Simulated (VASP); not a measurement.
# Os (P-1) in VASP: single point with PBE

Aim: the single point of Os with PBE.

All numbers are computed with VASP 6.6.1; they aren't measurements. Logs are shortened: lines on timing, memory, paths and dates and some standing lists are left out, and cuts for length are marked.

## 1. The cell of the first run

The typed cell holds 1 atom: a = 2.576 Å, b = 2.624 Å, c = 2.652 Å, α = 61.09°, β = 62.11°, γ = 60.92°.

## 2. Single point, PBE

Input file POSCAR:

```
Os
1.0
   -0.0209820000      1.8096880000      1.8337180000
    1.8656100000     -0.0318500000      1.8445860000
    1.8969680000      1.8519150000     -0.0632080000
Os
1
Direct
    0.0023210000      0.9815370000      0.0048310000
```

Input file INCAR.step1:

```
  PREC = Accurate
  ENCUT = 520
  EDIFF = 1E-6
  ISMEAR = -1
  SIGMA = 0.1
  LREAL = False
  LASPH = True
  NELM = 120
  ALGO = Normal
  ISIF = 2
  LWAVE = False
  LCHARG = True
  LMAXMIX = 4
  GGA = PE
  NBANDS = 10
  GGA_COMPAT = False
  NEDOS = 2001
  LORBIT = 11
```

Input file KPOINTS.step1:

```
Automatic mesh
0
Gamma
  8 8 8
  0 0.5 0
```

Input file INCAR.step2:

```
  PREC = Accurate
  ENCUT = 520
  EDIFF = 1E-6
  ISMEAR = -5
  SIGMA = 0.1
  LREAL = False
  LASPH = True
  NELM = 120
  ALGO = Normal
  ISIF = 2
  LWAVE = False
  LCHARG = False
  LMAXMIX = 4
  GGA = PE
  LORBIT = 10
  NEDOS = 2001
  ICHARG = 11
  GGA_COMPAT = False
```

Input file KPOINTS.step2:

```
Automatic mesh
0
Gamma
  12 12 12
```

Potentials or basis: VASP PAW PBE potentials, release 64 (Os).

Launch:

```sh
cat potpaw_PBE.64/Os/POTCAR > POTCAR
cp INCAR.step1 INCAR
cp KPOINTS.step1 KPOINTS
mpirun -np 1 vasp_std > vasp.out
cp INCAR.step2 INCAR
cp KPOINTS.step2 KPOINTS
mpirun -np 1 vasp_std > vasp.out
```

OUTCAR:

```text
PREC = Accurate
   ENCUT = 520
   EDIFF = 1E-6
   ISMEAR = -5
   LREAL = False
   LASPH = True
   NELM = 120
   ISIF = 2
   GGA = PE
   LORBIT = 10
   ICHARG = 11

 ion  position               nearest neighbor table
   1  0.002  0.982  0.005-

  LATTYP: Found a triclinic cell.
 ALAT       =     4.5608201392
 B/A-ratio  =     0.5649024700
 C/A-ratio  =     0.5878930134
 COS(alpha) =     0.0130263652
 COS(beta)  =     0.3147174713
 COS(gamma) =     0.8578455924

  Lattice vectors:

 A1 = (   1.9389320000,  -1.7674610000,  -3.7306440000)
 A2 = (   0.0209820000,  -1.8096880000,  -1.8337180000)
 A3 = (   0.0313580000,   1.8837650000,  -1.9077940000)

Analysis of symmetry for initial positions (statically):
=====================================================================
 Subroutine PRICEL returns:
 Original cell was already a primitive cell.

 Routine SETGRP: Setting up the symmetry group for a
 triclinic supercell.

 Subroutine GETGRP returns: Found  2 space group operations
 (whereof  1 operations were pure point group operations)
 out of a pool of  2 trial point group operations.

The static configuration has the point symmetry C_1 .
 The point group associated with its full space group is S_2 .

Analysis of symmetry for dynamics (positions and initial velocities):
=====================================================================
 Subroutine PRICEL returns:
 Original cell was already a primitive cell.

 Routine SETGRP: Setting up the symmetry group for a
 triclinic supercell.

 Subroutine GETGRP returns: Found  2 space group operations
 (whereof  1 operations were pure point group operations)
 out of a pool of  2 trial point group operations.

The dynamic configuration has the point symmetry C_1 .
 The point group associated with its full space group is S_2 .

 Subroutine INISYM returns: Found  2 space group operations
 (whereof  1 operations are pure point group operations),
 and found     1 'primitive' translations

----------------------------------------------------------------------------------------

                                     Primitive cell

  volume of cell :      13.0635

  direct lattice vectors                    reciprocal lattice vectors
    -0.020982000  1.809688000  1.833718000    -0.261338163  0.276880556  0.269097638
     1.865610000 -0.031850000  1.844586000     0.268707779 -0.266174126  0.265760683
     1.896968000  1.851915000 -0.063208000     0.260000529  0.264836633 -0.258391065

  length of vectors
     2.576418562  2.623740194  2.651805425     0.466233865  0.462256721  0.452221914

  position of ions in fractional coordinates (direct lattice)
     0.002321000  0.981537000  0.004831000

  ion indices of the primitive-cell ions
   primitive index   ion index
                 1           1

----------------------------------------------------------------------------------------

 KPOINTS: Automatic mesh

Automatic generation of k-mesh.
 Grid dimensions read from file:
 generate k-points for:   12   12   12

 Generating k-lattice:

  Cartesian coordinates                     Fractional coordinates (reciprocal lattice)
    -0.021778180  0.023073380  0.022424803     0.083333333  0.000000000  0.000000000
     0.022392315 -0.022181177  0.022146724    -0.000000000  0.083333333  0.000000000
     0.021666711  0.022069719 -0.021532589     0.000000000  0.000000000  0.083333333

  Length of vectors
     0.038852822  0.038521393  0.037685160

  Shift w.r.t. Gamma in fractional coordinates (k-lattice)
     0.000000000  0.000000000  0.000000000

 TETIRR: Found   5184 inequivalent tetrahedra from    10368

 Subroutine IBZKPT returns following result:
 ===========================================

 Found    868 irreducible k-points:

 Following reciprocal coordinates:
            Coordinates               Weight
  0.000000  0.000000  0.000000      1.000000
  0.083333  0.000000  0.000000      2.000000
  0.166667 -0.000000 -0.000000      2.000000
  0.250000  0.000000  0.000000      2.000000
  0.333333  0.000000  0.000000      2.000000
  0.416667 -0.000000  0.000000      2.000000
[... 16 lines left out ...]
  0.250000  0.166667  0.000000      2.000000
  0.333333  0.166667  0.000000      2.000000
 [... further k-points ...]
   k-points           NKPTS =    868   k-points in BZ     NKDIM =    868   number of bands    NBANDS=      8
   number of dos      NEDOS =   2001   number of ions     NIONS =      1
   total plane-waves  NPLWV =   8000
   dimension x,y,z NGX =    20 NGY =   20 NGZ =   20
   dimension x,y,z NGXF=    40 NGYF=   40 NGZF=   40
   ions per type =               1
   NGX,Y,Z   is equivalent  to a cutoff of  12.91, 12.67, 12.54 a.u.
   NGXF,Y,Z  is equivalent  to a cutoff of  25.81, 25.34, 25.08 a.u.
 SYSTEM =  unknown system
   PREC   = accura    normal or accurate (medium, high low for compatibility)
   ISTART =      0    job   : 0-new  1-cont  2-samecut
   ICHARG =     11    charge: 1-file 2-atom 10-const
   ISPIN  =      1    spin polarized calculation?
   LNONCOLLINEAR =      F non collinear calculations
   LSORBIT =      F    spin-orbit coupling
   LASPH  =      T    aspherical Exc in radial PAW
   ENCUT  =  520.0 eV  38.22 Ry    6.18 a.u.   4.79  4.88  4.93*2*pi/ulx,y,z
   NELM   =    120;   NELMIN=  2; NELMDL=  0     # of ELM steps
   EDIFF  = 0.1E-05   stopping-criterion for ELM
   LREAL  =      F    real-space projection
   EDIFFG = 0.1E-04   stopping-criterion for IOM
   NSW    =      0    number of steps for IOM
   IBRION =     -1    ionic relax: 0-MD 1-quasi-New 2-CG
   NFREE  =      0    steps in history (QN), initial steepest desc. (CG)
   ISIF   =      2    stress and relaxation
   ISYM   =      2    0-nonsym 1-usesym 2-fastsym
   POTIM  = 0.5000    time-step for ionic-motion
   TEBEG  =    0.0;   TEEND  =   0.0 temperature during run
   PSTRESS=    0.0 pullay stress
   NELECT =       8.0000    total number of electrons
   NUPDOWN=      -1.0000    fix difference up-down
   EMIN   =  10.00;   EMAX   =-10.00  energy-range for DOS
   EFERMI =   0.00;   METHOD = LEGACY
   ISMEAR =    -5;   SIGMA  =   0.10  broadening in eV -4-tet -1-fermi 0-gaus
   EFERMI_NEDOS =   21; number of points for ismear=-14 and -15
   IALGO  =     38    algorithm
   IMIX   =      4    mixing-type and parameters
     AMIX     =   0.40;   BMIX     =  1.00
     AMIX_MAG =   1.60;   BMIX_MAG =  1.00
  volume/ion in A,a.u.               =      13.06        88.16
  Fermi-wavevector in a.u.,A,eV,Ry     =   1.390223  2.627140 26.296251  1.932720
  Thomas-Fermi vector in A             =   2.514179
   LORBIT       =     10    0 simple, 1 ext, 2 COOP (PROOUT), +10 PAW based schemes
   GGA     = PE    functional components
   LHFCALC =     F    Hartree Fock is set to
   AEXX    =    0.0000 exact exchange contribution
   IVDW    =     0    specifies the selected vdW correction
   LEPSILON=     F    determine dielectric tensor
   LRPA    =     F    only Hartree local field effects (RPA)
 non-spin polarized calculation
 Fermi weights with tetrahedron method with Bloechl corrections
  energy-cutoff  :      520.00
  volume of cell :       13.06
 maximum number of plane-waves:       362

 number of electron       8.0000000 magnetization

 Free energy of the ion-electron system (eV)
  ---------------------------------------------------
  ext. energy  EPLUGINS =         0.00000000
  ---------------------------------------------------
  free energy    TOTEN  =       -10.89727117 eV

  energy without entropy =      -10.89727117  energy(sigma->0) =      -10.89727117

 E-fermi :  10.4530     XC(G=0): -14.4527

 val. band max:       10.7095522760   @ k =   0.5000  -0.0833   0.4167
 cond. band min:      10.1803615099   @ k =  -0.2500   0.2500  -0.0000
 fundamental gap:     -0.5291907661
 Fermi energy:        10.4530247689

 k-point     1 :       0.0000    0.0000    0.0000
  band No.  band energies     occupation
      1      -1.0321      2.00000
      2       6.5936      2.00000
      3       7.0234      2.00000
      4       7.6200      2.00000
      5      10.3113      2.00000
      6      10.7514      0.00000
      7      24.5918      0.00000
      8      30.0154      0.00000

 k-point     2 :       0.0833    0.0000    0.0000
  band No.  band energies     occupation
      1      -0.6770      2.00000
      2       6.6602      2.00000
      3       7.0755      2.00000
      4       7.6166      2.00000
      5      10.1966      2.00000
      6      10.5909     -0.01513
      7      25.2636      0.00000
      8      29.3359      0.00000

 k-point     3 :       0.1667   -0.0000   -0.0000
  band No.  band energies     occupation
      1       0.2800      2.00000
      2       6.4884      2.00000
      3       7.2390      2.00000
      4       7.8898      2.00000
      5      10.0930      1.99810
      6      10.3391      0.39044
      7      26.3735      0.00000
      8      27.8180      0.00000

 k-point     4 :       0.2500    0.0000    0.0000
  band No.  band energies     occupation
      1       1.4219      2.00000
      2       6.4595      2.00000
      3       7.3046      2.00000
      4       7.9225      2.00000
      5      10.5537      1.26062
      6      10.6537      0.00747
      7      24.8005      0.00000
      8      28.8987      0.00000

 k-point     5 :       0.3333    0.0000    0.0000
  band No.  band energies     occupation
      1       2.0426      2.00000
      2       7.0088      2.00000
      3       7.4667      2.00000
      4       7.6363      2.00000
      5      11.4040     -0.09072
      6      11.8786      0.00000
      7      23.1258      0.00000
      8      27.2912      0.00000

 k-point     6 :       0.4167   -0.0000    0.0000
  band No.  band energies     occupation
      1       2.1032      2.00000
      2       6.7146      2.00000
      3       7.2879      2.00000
      4       9.3014      2.00000
      5      12.3470      0.00000
      6      13.0925      0.00000
      7      21.5573      0.00000
      8      24.9221      0.00000

 k-point     7 :       0.5000    0.0000    0.0000
  band No.  band energies     occupation
      1       2.0683      2.00000
      2       6.5944      2.00000
      3       7.1742      2.00000
      4      10.3202      2.00000
      5      12.7505      0.00000
      6      13.6041      0.00000
      7      20.6479      0.00000
      8      24.1026      0.00000
[... 133 lines left out ...]
 k-point    20 :       0.0000    0.1667    0.0000
  band No.  band energies     occupation
      1       0.2547      2.00000
      2       6.4032      2.00000
      3       6.9949      2.00000
      4       8.1859      2.00000
      5      10.0884      1.99978
      6      10.4624      0.00000
      7      26.4312      0.00000
      8      27.5768      0.00000

 k-point    21 :       0.0833    0.1667    0.0000
  band No.  band energies     occupation
      1       0.1856      2.00000
      2       6.1773      2.00000
      3       7.2881      2.00000
      4       8.1700      2.00000
      5       9.6199      2.00000
      6      10.7993      0.00000
      7      26.7916      0.00000
      8      28.1703      0.00000

 k-point    22 :       0.1667    0.1667    0.0000
  band No.  band energies     occupation
      1       0.7109      2.00000
      2       5.6864      2.00000
      3       8.0510      2.00000
      4       8.3369      2.00000
      5       8.9008      2.00000
      6      11.0931      0.00000
      7      27.8595      0.00000
      8      29.1336      0.00000

 k-point    23 :       0.2500    0.1667    0.0000
  band No.  band energies     occupation
      1       1.6754      2.00000
      2       5.2335      2.00000
      3       7.8076      2.00000
      4       8.7057      2.00000
      5       9.3965      2.06768
      6      11.4351      0.00000
      7      27.8679      0.00000
      8      29.6485      0.00000

 k-point    24 :       0.3333    0.1667    0.0000
  band No.  band energies     occupation
      1       2.6597      2.00000
      2       5.2026      2.00000
      3       7.0166      2.00000
      4       8.7047      2.00000
      5      11.0287      0.26857
      6      12.2244      0.00000
      7      25.8089      0.00000
      8      29.4410      0.00000

 [... further k-points ...]

------------------------ aborting loop because EDIFF is reached ----------------------------------------

  FORCE on cell =-STRESS in cart. coord.  units (eV):
  Direction    XX          YY          ZZ          XY          YZ          ZX
  --------------------------------------------------------------------------------------
  -------------------------------------------------------------------------------------
  Total        3.4023248      4.2371301      3.8615414     -0.1412205      1.5394533      0.8440261
  in kB      417.2777741    519.6623771    473.5983365    -17.3199714    188.8060885    103.5154909
  external PRESSURE =     470.1794959 kB  Pullay stress =       0.0000000 kB

 VOLUME and BASIS-vectors are now :
 -----------------------------------------------------------------------------
  energy-cutoff  :      520.00
  volume of cell :       13.06
      direct lattice vectors                 reciprocal lattice vectors
    -0.020982000  1.809688000  1.833718000    -0.261338163  0.276880556  0.269097638
     1.865610000 -0.031850000  1.844586000     0.268707779 -0.266174126  0.265760683
     1.896968000  1.851915000 -0.063208000     0.260000529  0.264836633 -0.258391065

 POSITION                                       TOTAL-FORCE (eV/Angst)
 -----------------------------------------------------------------------------------
      1.84028     -0.01812      1.81448        -0.000000      0.000000     -0.000000
 -----------------------------------------------------------------------------------
    total drift:                                0.000000     -0.000000      0.000000

  FREE ENERGIE OF THE ION-ELECTRON SYSTEM (eV)
  ---------------------------------------------------
  free  energy   TOTEN  =       -10.8972711741 eV

  energy  without entropy=      -10.8972711741  energy(sigma->0) =      -10.89727117

 total charge

# of ion       s       p       d       tot
------------------------------------------
    1        0.716   0.873   6.162   7.751
```

Run time: 46 s. Hardware: 1 thread of Intel Xeon 8481C, shared host; peak memory 0.22 GiB.

What came out:

```
Valence electrons inside the program's atomic spheres : Os 7.75
```

Caveat: the k points lie up to 0.37 Å⁻¹ apart; spin-orbit coupling is left out, which moves the levels of the heavy elements.
